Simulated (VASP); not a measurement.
Set up this calculation in VASP 6.6.1, as the native input.

| Property | Result |
| --- | --- |
| Task | single point |
| Functional | r2SCAN |
| Dispersion | D3(BJ) |
| Potentials or basis | VASP PAW PBE potentials, release 64 (Mg, O) |
| Cutoff | 580 eV |
| k mesh | 9 × 9 × 1 |
| Occupations | gaussian, width 0.05 eV |
| Spin | no spin polarisation |
| Dipole correction | yes |
| Further INCAR settings | ALGO = Normal; EDIFF = 1e-06; NBANDS = 16 |

The system is MgO, a slab with vacuum.

```xyz
4
Lattice="3.2945 0.0000 0.0000 -1.6473 2.8531 0.0000 0.0000 0.0000 17.5000" Properties=species:S:1:pos:R:3 pbc="T T T"
Mg    0.0000    1.9021    4.5000
Mg    2.7454    0.3170    8.2700
O     1.6473    0.9510    4.5000
O     1.0982    1.2681    8.2700
```

These files were run (other wordings do the same):

POSCAR

```
MgO
1.0
    3.2945171183      0.0000000000      0.0000000000
   -1.6472585592      2.8531355176      0.0000000000
    0.0000000000      0.0000000000     17.5000000000
Mg O
2 2
Direct
    0.3333333333      0.6666666667      0.2571428571
    0.8888888889      0.1111111111      0.4725714286
    0.6666666667      0.3333333333      0.2571428571
    0.5555555556      0.4444444444      0.4725714286
```

INCAR.step1

```
PREC     = Accurate       # precision mode
ENCUT    = 580            # plane-wave cutoff, eV
ISMEAR   = 0              # smearing method
SIGMA    = 0.05           # smearing width, eV
LREAL    = F              # projectors in reciprocal space
LASPH    = T              # aspherical terms in the spheres
NELM     = 120            # most SCF steps
LDIPOL   = T            
IDIPOL   = 3            
DIPOL    = 0.5 0.5 0.365
NBANDS   = 16             # bands
GGA      = PE             # functional
ALGO     = Normal         # electronic algorithm
EDIFF    = 1E-5           # SCF threshold, eV
LWAVE    = T              # write WAVECAR
LCHARG   = F              # write CHGCAR
GGA_COMPAT= F            
NELMDL   = -8
```

INCAR.step2

```
PREC     = Accurate       # precision mode
ENCUT    = 580            # plane-wave cutoff, eV
EDIFF    = 1E-6           # SCF threshold, eV
ISMEAR   = 0              # smearing method
SIGMA    = 0.05           # smearing width, eV
LREAL    = F              # projectors in reciprocal space
LASPH    = T              # aspherical terms in the spheres
NELM     = 120            # most SCF steps
ALGO     = Normal         # electronic algorithm
ISIF     = 2              # what is computed and relaxed
LWAVE    = F              # write WAVECAR
LCHARG   = F              # write CHGCAR
LDIPOL   = T            
IDIPOL   = 3            
DIPOL    = 0.5 0.5 0.365
METAGGA  = R2SCAN         # meta-GGA
LMIXTAU  = T            
IVDW     = 12             # dispersion correction
VDW_S6   = 1.0          
VDW_S8   = 0.78981345   
VDW_A1   = 0.49484001   
VDW_A2   = 5.73083694   
NBANDS   = 16             # bands
ISTART   = 1            
GGA_COMPAT= F
```

KPOINTS

```
Automatic mesh
0
Gamma
  9 9 1
```

Potentials or basis: VASP PAW PBE potentials, release 64 (Mg, O).

Command:

```console
$ cat potpaw_PBE.64/Mg/POTCAR potpaw_PBE.64/O/POTCAR > POTCAR
$ cp INCAR.step1 INCAR
$ mpirun -np 1 vasp_std > vasp.out
$ cp INCAR.step2 INCAR
$ mpirun -np 1 vasp_std > vasp.out
```

It gave:

* Largest force: 0.088 eV/Å
* Band gap on the k mesh: 3.40 eV (least direct gap 3.84 eV)
* Dispersion energy per atom: -0.049 eV

Caveat: the PAW data sets were made with another functional, which shifts forces and pressure a little.

Run time: 4.8 min on 1 thread of Intel Xeon 8481C, on a shared host, peak memory 0.4 GiB.
